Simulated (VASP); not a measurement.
**Zn5CdS6: single point with PBE**

The system is Zn5CdS6.

```xyz
12
Lattice="3.8407 0.0000 0.0000 -1.9203 3.3261 0.0000 0.0000 0.0000 18.7045" Properties=species:S:1:pos:R:3 pbc="T T T"
Zn    0.0000    2.2174    0.0000
Zn    0.0000    2.2174   12.4697
Zn    1.9203    1.1087    3.1174
Zn    1.9203    1.1087    9.3523
Zn    1.9203    1.1087   15.5871
Cd    0.0000    2.2174    6.2348
S     0.0000    2.2174    2.3381
S     0.0000    2.2174    8.5729
S     0.0000    2.2174   14.8077
S     1.9203    1.1087    5.4555
S     1.9203    1.1087   11.6903
S     1.9203    1.1087   17.9252
```

```
Program             : VASP 6.6.1
Task                : single point
Functional          : PBE
Potentials or basis : VASP PAW PBE potentials, release 64 (Zn, Cd, S)
Cutoff              : 520 eV
k mesh              : 6 × 6 × 1
Occupations         : gaussian, width 0.1 eV
Spin                : no spin polarisation
```

| Quantity | Value |
| --- | --- |
| Pressure | 5.5 GPa |
| Largest force | 1.981 eV/Å |
| Band gap on the k mesh | 1.96 eV |

Forces on the atoms (eV/Å):
```
Zn   0.000  0.000 -0.047
Zn   0.000  0.000 -0.044
Zn   0.000  0.000 -0.045
Zn   0.000  0.000  0.086
Zn   0.000  0.000 -0.047
Cd   0.000  0.000 -0.220
S    0.000  0.000  0.037
S    0.000  0.000  1.981
S    0.000  0.000  0.045
S    0.000  0.000 -1.844
S    0.000  0.000  0.052
S    0.000  0.000  0.045
```

Stress tensor (GPa, compression positive):
```
5.04 0.00 0.00
0.00 5.04 0.00
0.00 0.00 6.38
```

Levels at points of the mesh, in eV from the valence-band top:
| k point | band 51 | band 52 | band 53 | band 54 | band 55 | band 56 | band 57 | band 58 |
| --- | --- | --- | --- | --- | --- | --- | --- | --- |
| (0.00, 0.00, 0.00) | -0.33 | -0.16 | 0.00 | 0.00 | 1.96 | 2.84 | 3.02 | 3.10 |
| (0.50, 0.00, 0.00) | -1.45 | -1.41 | -1.37 | -1.00 | 3.19 | 3.20 | 3.48 | 3.60 |

Run time: 2.6 min on 1 thread of Intel(R) Xeon(R) Platinum 8375C CPU @ 2.90GHz (Ice Lake), with other jobs on the host, peak memory 0.38 GiB.

Caveat: the cell stands under pressure; forces of over 1 eV/Å act on the atoms, so gaps and moduli don't describe the material at rest.
